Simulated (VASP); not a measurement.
Write the native input for VASP 6.6.1 that does the following.

| Item | Value |
| --- | --- |
| Task | single point |
| Functional | PBE |
| Potentials or basis | VASP PAW PBE potentials, release 64 (Co, Sn_d) |
| Cutoff | 520 eV |
| k mesh | 12 × 12 × 12 |
| Occupations | gaussian, width 0.15 eV |
| Spin | no spin polarisation |
| Dipole correction | no |
| Further INCAR settings | ALGO = Fast; EDIFF = 1e-07; NBANDS = 44 |

The structure of CoSn lies in POSCAR:

```
CoSn
1.0
    5.4458624855      0.0000000000      0.0000000000
   -2.7229312428      4.7162552580      0.0000000000
    0.0000000000      0.0000000000      4.0015518944
Co Sn
3 3
Direct
    0.0000000000      0.5000000000      0.0000000000
    0.5000000000      0.5000000000      0.0000000000
    0.5000000000      0.0000000000      0.0000000000
    0.6666666667      0.3333333333      0.5000000000
    0.3333333333      0.6666666667      0.5000000000
    0.0000000000      0.0000000000      0.0000000000
```

This cell differs from its parent crystal: ratio of the length along z to the lengths across it x 0.92, volume and fractional coordinates fixed.

One way to write it, as run:

INCAR

```
SYSTEM = CoSn
  ALGO = Fast
  EDIFF = 1E-7
  ENCUT = 520
  GGA = PE
  ISIF = 2
  ISMEAR = 0
  LASPH = .True.
  LCHARG = .False.
  LREAL = .False.
  LWAVE = .False.
  NBANDS = 44
  NELM = 100
  PREC = Accurate
  SIGMA = 0.15
```

KPOINTS

```
k-points
0
Gamma
  12 12 12
  0 0 0
```

Potentials or basis: VASP PAW PBE potentials, release 64 (Co, Sn_d).

Run with:

```sh
$ cat potpaw_PBE.64/Co/POTCAR potpaw_PBE.64/Sn_d/POTCAR > POTCAR
$ mpirun -np 1 vasp_std > vasp.out
```

It gave:

```
Pressure               : 0.9 GPa
Band gap on the k mesh : zero (an odd number of electrons rules out a gap without spin polarisation)
```

Caveat: spin-orbit coupling is left out, which moves the levels of the heavy elements; the run has no spin polarisation.

It took 6.7 min on 1 thread of Intel(R) Xeon(R) 6975P-C (Granite Rapids) (shared host), peak memory 0.56 GiB.
